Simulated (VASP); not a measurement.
SiSeS, a slab with vacuum:

```
Si S Se
1.0
     3.39240    0.00000    0.00000
    -1.69620    2.93790    0.00000
     0.00000    0.00000   29.17166
Si S Se
1 1 1
Direct
  0.00000 0.00000 0.31020
  0.33333 0.66667 0.35447
  0.66667 0.33333 0.26089
```

Base run:

* Program: VASP 6.6.1
* Functional: PBE
* Potentials or basis: VASP PAW PBE potentials, release 64 (Si, S, Se)
* Cutoff: 520 eV
* k mesh: 6 × 6 × 1
* Occupations: gaussian, width 0.01 eV
* Spin: no spin polarisation

Its results: band gap on the k mesh 0.77 eV, indirect (least direct gap 1.45 eV); largest force 0.274 eV/Å.

The run is repeated on the same cell with these changes: functional from PBE to LDA; potentials or basis from VASP PAW PBE potentials, release 64 (Si, S, Se) to VASP PAW LDA potentials, release 64 (Si, S, Se). What comes out?

Band gap on the k mesh 0.67 eV, indirect (least direct gap 1.34 eV); largest force 0.151 eV/Å.

A k mesh can miss the band edges.

Wall times with 3 atoms in the input: LDA single point, 38 s; PBE single point, 48 s. They ran on one MPI rank of AMD EPYC 9R45 (Zen 5). Launch command: `mpirun -np 1 vasp_std > vasp.out`. This isn't a like-for-like benchmark. The hosts were shared, so the times are rough.
